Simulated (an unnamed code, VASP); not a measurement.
# MoSe in VASP and in the unnamed code

The input INCAR:

```
PREC = Accurate ; ENCUT = 500
EDIFF = 1E-6 ; ISMEAR = 0
SIGMA = 0.1 ; LREAL = False
LASPH = True ; NELM = 200
ALGO = Normal ; ISIF = 2
LWAVE = False ; LCHARG = False
ISPIN = 2 ; MAGMOM = 2 -2 0 0
LORBIT = 11 ; LMAXMIX = 4
LDAU = True ; LDAUTYPE = 2
LDAUL = 2 -1 ; LDAUU = 4.38 0
LDAUJ = 0 0 ; LDAUPRINT = 1
GGA = PE ; NBANDS = 32
GGA_COMPAT = False
```

The input KPOINTS:

```
regular mesh
0
Gamma
  12 12 6
```

The input POSCAR:

```
MoSe
1.0
    0.0000000000      2.9016121386      2.9016121386
    5.8032242772      2.9016121386      2.9016121386
    5.8032242772      5.8032242772      0.0000000000
Mo Se
2 2
Direct
    0.0000000000      0.0000000000      1.0000000000
    0.0000000000      0.0000000000      0.5000000000
    0.5000000000      0.5000000000      0.0000000000
    0.5000000000      0.5000000000      0.5000000000
```

Input for the unnamed code:

```yaml
crystal:
  lattice:
    - [0.0, 2.9016121386, 2.9016121386]
    - [5.8032242772, 2.9016121386, 2.9016121386]
    - [5.8032242772, 5.8032242772, 0.0]
  atoms:
    - { symbol: Mo, position: [0.0, 0.0, 1.0], spin: 2.0 }
    - { symbol: Se, position: [0.5, 0.5, 0.0] }
    - { symbol: Mo, position: [0.0, 0.0, 0.5], spin: -2.0 }
    - { symbol: Se, position: [0.5, 0.5, 0.5] }
basis:
  ecutwfc: 420
kpoints:
  mp_grid: { grid: [12, 12, 6] }
hamiltonian:
  xc: pbe
  hubbard: { sites: [{ species: Mo, l: d, u_eff: 4.38 }] }
scf:
  occupations: { method: gaussian, width: 0.1 }
output:
  forces: true
  stress: true
  eigenvalues: true
  populations: true
magnetization:
  spin_polarized: true
```

Alike in both runs: task single point; functional PBE; k mesh 12 × 12 × 6; occupations gaussian, width 0.1 eV; collinear spin; Hubbard terms Mo d U = 4.38 eV.

```csv
,VASP,unnamed code
version,VASP 6.6.1,unnamed code
potentials or method,"VASP PAW PBE potentials, release 64 (Mo_sv, Se)","scalar-relativistic, plane waves, PAW"
plane-wave cutoff (eV),500,420
valence electrons in the cell,40,60
```

|  | VASP | unnamed code | unnamed code less VASP |
| --- | --- | --- | --- |
| gap on the k mesh at the Fermi level (eV) | none | none | - |
| pressure (GPa) | -4.9 | -3.4 | +1.45 |
| net moment per atom (μB) | 0.00 | 0.00 | 0.000 |
| size of the moment on the site where the two differ most (μB) | 3.58 | 3.39 | -0.184 |

Site moments also hang on the region over which each program counts them. The programs project onto different local orbitals, so the same U acts differently, and such runs can settle in different states. A gap of «none» marks a metal or a gap that the smearing closes. VASP's potentials hold 40 valence electrons a cell and the unnamed code's 60, so a difference there can come from the potentials and not from the codes. The unnamed code's warnings: filled band counts differ across k points.

Cost of the runs:

- unnamed code: 92 s of wall time on 1 thread of an Intel Xeon at 2.5 GHz (Skylake/Cascade Lake), started by `dft run input.yaml --threads 1 --pin off --max-ram 2560MiB --backend cpu --events-out ev --progress --plain --runs-dir out`.

Each time is that of a single run on a shared host, so it is rough. A run may also have computed things that aren't shown. The unnamed code was a development build.
